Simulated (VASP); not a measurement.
## CsI: single point with r2SCAN

The system is CsI.

```xyz
4
Lattice="5.3636 0.0000 0.0000 -2.6818 4.6450 0.0000 0.0000 0.0000 9.4548" Properties=species:S:1:pos:R:3 pbc="T T T"
Cs    0.0000    0.0000    0.0000
Cs    0.0000    0.0000    4.7274
I     0.0000    3.0967    2.3637
I     2.6818    1.5483    7.0911
```

* Program: VASP 6.6.1
* Task: single point
* Functional: r2SCAN
* Potentials or basis: VASP PAW PBE potentials, release 64 (Cs_sv, I)
* Cutoff: 550 eV
* k mesh: 6 × 6 × 4
* Occupations: gaussian, width 0.01 eV
* Spin: no spin polarisation

```yaml
Pressure: 0.0 GPa
Band_gap_on_the_k_mesh: 4.42 eV
```

Levels at points of the mesh, in eV from the valence-band top:
```tsv
k point	band 14	band 15	band 16	band 17	band 18	band 19
(0.00, 0.00, 0.00)	-0.10	0.00	0.00	4.42	5.31	6.26
(0.50, 0.00, 0.00)	-0.32	-0.22	-0.10	5.03	5.94	6.53
(0.00, 0.00, 0.50)	-0.14	-0.14	-0.14	5.42	5.42	6.02
(0.50, 0.00, 0.50)	-0.32	-0.22	-0.22	5.57	5.57	6.41
```

Run time: 4.9 min on 1 thread of AMD EPYC 9R45 96-Core Processor (Zen 5), with other jobs on the host, peak memory 0.41 GiB.

Caveat: the PAW data sets were made with another functional, which shifts forces and pressure a little; spin-orbit coupling is left out, which moves the levels of the heavy elements. A k mesh can miss the band edges.
